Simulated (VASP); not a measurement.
Wanted: the native input for a VASP 6.6.1 run.

```yaml
Task: single point
Functional: PBE
Potentials_or_basis: VASP PAW PBE potentials, release 64 (Mg, Cu, C, N)
Cutoff: 520 eV
k_mesh: 4 × 4 × 4
Occupations: gaussian, width 0.1 eV
Spin: collinear spin
Starting_moments: "[0.0, 1.0, 0.0, 0.0, 0.0, 0.0, 0.0, 0.0, 0.0, 0.0] μB"
Dipole_correction: no
Further_INCAR_settings: ALGO = Normal; EDIFF = 1e-07; NBANDS = 40
```

The structure of MgCuC4N4 lies in POSCAR:

```
MgCuC4N4
1.0
    6.0905475773      0.0000000000      0.0000000000
    0.0000000000      6.0905475773      0.0000000000
    0.0000000000      0.0000000000      6.0905475773
Mg Cu C N
1 1 4 4
Direct
    0.0000000000      0.0000000000      0.0000000000
    0.5000000000      0.5000000000      0.5000000000
    0.2062693623      0.2062693623      0.2062693623
    0.2062693623      0.7937306377      0.7937306377
    0.7937306377      0.2062693623      0.7937306377
    0.7937306377      0.7937306377      0.2062693623
    0.3168225547      0.3168225547      0.3168225547
    0.3168225547      0.6831774453      0.6831774453
    0.6831774453      0.3168225547      0.6831774453
    0.6831774453      0.6831774453      0.3168225547
```

One way to write it, as run:

INCAR

```
PREC = Accurate
ENCUT = 520
EDIFF = 1E-7
ISMEAR = 0
SIGMA = 0.1
LREAL = False
LASPH = True
NELM = 150
ALGO = Normal
ISIF = 2
LWAVE = False
LCHARG = True
ISPIN = 2
MAGMOM = 0 1 0 0 0 0 0 0 0 0
LORBIT = 11
LMAXMIX = 4
GGA = PE
LELF = True
LVHAR = True
NBANDS = 40
```

KPOINTS

```
Automatic mesh
0
Gamma
  4 4 4
```

Potentials or basis: VASP PAW PBE potentials, release 64 (Mg, Cu, C, N).

Run with:

```sh
$ cat potpaw_PBE.64/Mg/POTCAR potpaw_PBE.64/Cu/POTCAR potpaw_PBE.64/C/POTCAR potpaw_PBE.64/N/POTCAR > POTCAR
$ mpirun -np 1 vasp_std > vasp.out
```

Results of the run:

```yaml
Pressure: 0.7 GPa
Largest_force: 0.412 eV/Å
Band_gap_on_the_k_mesh: zero (filled and empty bands overlap)
Net_moment: 1.00 μB per cell
Site_moments: Mg +0.00; Cu +0.64; C +0.02; N +0.04 μB
Valence_electrons_inside_the_program's_atomic_spheres: Mg 0.36; Cu 9.88; C 2.58; N 3.89
```

Caveat: a cell with one magnetic atom can't hold antiferromagnetic order, which such compounds often take.

Wall time 4.6 min on 1 thread of Intel(R) Xeon(R) Platinum 8275CL CPU @ 3.00GHz (Skylake/Cascade Lake) (shared host), peak memory 0.49 GiB.
